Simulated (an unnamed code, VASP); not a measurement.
**One calculation of Sn2PdSe5, two programs**

```
Sn Pd Se
1.0
     0.00000    4.83030    4.83030
     4.83030    0.00000    4.83030
     4.83030    4.83030    0.00000
Sn Pd Se
2 1 5
Direct
  0.50000 0.50000 0.50000
  0.00000 0.00000 0.00000
  0.25000 0.25000 0.25000
  0.61679 0.61679 0.61679
  0.61679 0.61679 0.14962
  0.61679 0.14962 0.61679
  0.14962 0.61679 0.61679
  0.75000 0.75000 0.75000
```

Alike in both runs: task relaxation of cell and atoms; functional PBE; k mesh 2 × 2 × 2; occupations gaussian, width 0.15 eV; no spin polarisation.

|  | VASP | unnamed code |
| --- | --- | --- |
| version | VASP 6.6.1 | unnamed code |
| potentials or method | VASP PAW PBE potentials, release 64 (Sn_d, Pd, Se), cutoff 500 eV | scalar-relativistic, plane waves, PAW |
| valence electrons in the cell | 68 | 126 |

```tsv
	VASP	unnamed code	unnamed code less VASP
gap on the k mesh at the Fermi level, each at its own relaxed structure (eV)	none	none	-
relaxed volume (Å³/atom)	48.52	47.72	-0.802
relaxed cell length with the largest relative difference (Å)	8.188	8.143	-0.0453
```

A gap of «none» marks a metal or a gap that the smearing closes. VASP's potentials hold 68 valence electrons a cell and the unnamed code's 126, so a difference there can come from the potentials and not from the codes.

The k mesh is coarse, so the values compare programs but aren't converged. Noted on VASP's run: the volume moved by over 15 %.

Cost of the runs:

|  | VASP | unnamed code |
| --- | --- | --- |
| wall time | not given | 51 s |
| run on | 1 core | 1 thread |
| processor | AMD EPYC 9R45 (Zen 5) | Arm Neoverse V2 |
| launch command | `mpirun -np 1 vasp_std > vasp.out` | `dft run input.yaml --threads 1 --pin off --max-ram 2560MiB --backend cpu --events-out ev --progress --plain --runs-dir out` |

Each run was timed once on a shared host, so it is rough. The unnamed code's time covers its whole relaxation, of 10 steps. The unnamed code was a development build. These times show the scale of the cost.
